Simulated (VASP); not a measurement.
Write the native input for VASP 6.6.1 that does the following.

```yaml
Task: single point
Functional: PBE
Potentials_or_basis: VASP PAW PBE potentials, release 64 (Na_pv, I)
Cutoff: 520 eV
k_mesh: 6 × 6 × 1
Occupations: gaussian, width 0.1 eV
Spin: no spin polarisation
Dipole_correction: yes
Further_INCAR_settings: ALGO = Normal; EDIFF = 1e-07; NBANDS = 18
```

The structure of NaI2 lies in POSCAR:

```
NaI2
1.0
    3.4847864700      0.0000000000      0.0000000000
    0.0000000000      3.4847864700      0.0000000000
    0.0000000000      0.0000000000     18.0000000000
Na I
1 2
Direct
    0.0000000000      0.0000000000      0.5000000000
    0.5000000000      0.5000000000      0.5941069800
    0.5000000000      0.5000000000      0.4058930200
```

The cell was generated, and may not be a known phase.

These files were run (other wordings do the same):

INCAR

```
ALGO = Normal
DIPOL = 0.5 0.5 0.500
EDIFF = 1E-7
ENCUT = 520
GGA = PE
IDIPOL = 3
ISIF = 2
ISMEAR = 0
LASPH = True
LCHARG = False
LDIPOL = True
LREAL = False
LWAVE = False
NBANDS = 18
NELM = 80
PREC = Accurate
SIGMA = 0.1
```

KPOINTS

```
k-points
0
Gamma
  6 6 1
```

Potentials or basis: VASP PAW PBE potentials, release 64 (Na_pv, I).

The run is started by

```bash
$ cat potpaw_PBE.64/Na_pv/POTCAR potpaw_PBE.64/I/POTCAR > POTCAR
$ mpirun -np 1 vasp_std > vasp.out
```

It gave:

The largest force is 2.003 eV/Å. The band gap on the k mesh is zero (an odd number of electrons rules out a gap without spin polarisation).

Caveat: spin-orbit coupling is left out, which moves the levels of the heavy elements; an odd number of electrons without spin polarisation forces a metal; a magnetic or distorted state may lie lower.

Run time: 32 s on 1 thread of Intel(R) Xeon(R) 6975P-C (Granite Rapids), with other jobs on the host, peak memory 0.32 GiB.
